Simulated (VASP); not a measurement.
Set up this calculation in VASP 6.6.1, as the native input.

* Task: single point
* Functional: r2SCAN
* Potentials or basis: VASP PAW PBE potentials, release 64 (Fe)
* Cutoff: 660 eV
* k mesh: 14 × 14 × 7
* Occupations: fermi-dirac, width 0.05 eV
* Spin: no spin polarisation
* Dipole correction: no
* Further INCAR settings: ALGO = Normal; EDIFF = 1e-06; NBANDS = 15

Crystal: Fe.

```
Fe
1.0
     0.00000    1.82100    1.82100
     1.82100    0.00000    1.82100
     3.64200    3.64200    0.00000
Fe
2
Direct
  0.00000 0.00000 0.00000
  0.00000 0.00000 0.50000
```

This isn't the form of Fe at room conditions, which is bcc.

These files were run (other wordings do the same):

POSCAR

```
Fe
1.0
    0.0000000000      1.8210000000      1.8210000000
    1.8210000000      0.0000000000      1.8210000000
    3.6420000000      3.6420000000      0.0000000000
Fe
2
Direct
    0.0000000000      0.0000000000      0.0000000000
    0.0000000000      0.0000000000      0.5000000000
```

INCAR.step1

```
SYSTEM = Fe
PREC = Accurate ; ENCUT = 660
ISMEAR = -1 ; SIGMA = 0.05
LREAL = .False. ; LASPH = .True.
NELM = 120 ; NBANDS = 15
GGA = PE ; ALGO = Normal
EDIFF = 1E-5 ; LWAVE = .True.
LCHARG = .False. ; GGA_COMPAT = .False.
```

INCAR.step2

```
SYSTEM = Fe
PREC = Accurate ; ENCUT = 660
EDIFF = 1E-6 ; ISMEAR = -1
SIGMA = 0.05 ; LREAL = .False.
LASPH = .True. ; NELM = 120
ALGO = Normal ; ISIF = 2
LWAVE = .False. ; LCHARG = .True.
METAGGA = R2SCAN ; LMIXTAU = .True.
LELF = .True. ; LVHAR = .True.
NBANDS = 15 ; ISTART = 1
GGA_COMPAT = .False.
```

KPOINTS

```
Automatic mesh
0
Gamma
  14 14 7
  0 0 0
```

Potentials or basis: VASP PAW PBE potentials, release 64 (Fe).

Launch:

```console
$ cat potpaw_PBE.64/Fe/POTCAR > POTCAR
$ cp INCAR.step1 INCAR
$ mpirun -np 1 vasp_std > vasp.out
$ cp INCAR.step2 INCAR
$ mpirun -np 1 vasp_std > vasp.out
```

Results of the run:

```
Pressure               : -39.0 GPa
Band gap on the k mesh : zero (bands 8 and 9 overlap by 1.36 eV)
```

Caveat: the cell stands under tension; the PAW data sets were made with another functional, which shifts forces and pressure a little; the run has no spin polarisation.

Wall time 6.4 min on 1 thread of Oxide Virtual Turin-like Processor, on a shared host, peak memory 0.18 GiB.
